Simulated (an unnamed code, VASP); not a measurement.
## Two plane-wave programs on W2N

```
CELL_PARAMETERS angstrom
2.83274 0.00000 0.00000
-1.41637 2.45323 0.00000
0.00000 0.00000 17.58963
ATOMIC_POSITIONS crystal
W 0.00000 0.00000 0.07587
W 0.00000 0.00000 0.92413
W 0.33333 0.66667 0.26229
W 0.66667 0.33333 0.73771
W 0.33333 0.66667 0.41742
W 0.66667 0.33333 0.58258
N 0.00000 0.00000 0.50000
N 0.33333 0.66667 0.15039
N 0.66667 0.33333 0.84961
```

Alike in both runs: functional PBE; k mesh 12 × 12 × 2; occupations gaussian, width 0.1 eV; no spin polarisation.

The unnamed code relaxed the structure, and its values are those at the end. VASP's run is a single point on that final structure, the one shown.

|  | VASP | unnamed code |
| --- | --- | --- |
| version | VASP 6.6.1 | unnamed code |
| potentials or method | VASP PAW PBE potentials, release 64 (W_sv, N) | scalar-relativistic, plane waves, PAW |
| plane-wave cutoff (eV) | 600 | 420 |
| valence electrons in the cell | 99 | 99 |

```tsv
	VASP	unnamed code	unnamed code less VASP
gap on the k mesh at the Fermi level (eV)	none	none	-
pressure (GPa)	0.9	0.0	-0.89
rms of the force components (eV/Å)	0.036	0.001	-0.0344
```

A gap of «none» marks a metal or a gap that the smearing closes. With one functional, cell and mesh, what is left measures potentials, basis and numerics.

Spin-orbit coupling is off throughout.

Time and hardware:

- unnamed code: 47 s of wall time on 2 threads of an Arm Neoverse V2, started by `dft run input.yaml --threads 2 --pin off --max-ram 5120MiB --backend cpu --events-out ev --progress --plain --runs-dir out`.

Each time is that of a single run on a shared host, so it is rough. The unnamed code's time covers its whole relaxation, of 5 steps. The unnamed code was a development build. These times show the scale of the cost.
